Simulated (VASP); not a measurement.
Ga2SbP:

```xyz
4
Lattice="3.9553 0.0000 0.0000 -1.9776 3.4254 0.0000 0.0000 0.0000 6.4590" Properties=species:S:1:pos:R:3 pbc="T T T"
P     1.9776    1.1418    0.0000
Sb    0.0000    2.2836    3.2295
Ga    1.9776    1.1418    4.0369
Ga    0.0000    2.2836    0.8074
```

| Item | Value |
| --- | --- |
| Program | VASP 6.6.1 |
| Task | relaxation of cell and atoms |
| Functional | PBE |
| Potentials or basis | VASP PAW PBE potentials, release 64 (P, Sb, Ga_d) |
| Cutoff | 500 eV |
| k mesh | 6 × 6 × 4 |
| Occupations | fermi-dirac, width 0.02 eV |
| Spin | no spin polarisation |

At the start: pressure 13.2 GPa; volume 21.88 Å³/atom.

How do energy, volume and symmetry change on relaxing?

Over 12 steps the energy falls by 198.0 meV/atom and the volume is 25.29 Å³/atom (+15.6 %); space group P3m1 (No. 156, to 0.1 Å) before and after.

The path:
```tsv
step	energy change (eV)	largest force (eV/Å)	pressure (GPa)	volume (Å³)
1	0.0000	2.2851	13.18	87.51
2	-0.5993	0.4409	-4.52	112.34
3	-0.7229	0.8539	-0.99	103.67
4	-0.7227	0.8753	-0.76	103.33
5	-0.7685	0.4478	-0.26	102.01
6	-0.7830	0.2758	0.38	100.75
7	-0.7913	0.1101	0.00	101.23
8	-0.7914	0.1079	0.02	101.21
9	-0.7920	0.0307	-0.07	101.30
10	-0.7921	0.0170	-0.10	101.33
11	-0.7921	0.0047	0.05	101.09
12	-0.7922	0.0037	0.00	101.15
```

Final structure:
```xyz
4
Lattice="4.1362 0.0000 0.0000 -2.0681 3.5820 0.0000 0.0000 0.0000 6.8272" Properties=species:S:1:pos:R:3 pbc="T T T"
P     2.0681    1.1940    0.0019
Sb    0.0000    2.3880    3.3930
Ga    2.0681    1.1940    4.4388
Ga    0.0000    2.3880    0.7003
```

Caveat: the volume moved by over 15 % at a fixed basis, so the end points are rough.

Timing: the PBE cell relaxation behind this (4 atoms in its input) took 9.6 min (wall time) on one MPI rank of Intel Xeon 8259CL. Launch command: `mpirun -np 1 vasp_std > vasp.out`. The host was shared with other jobs, which can slow a run.
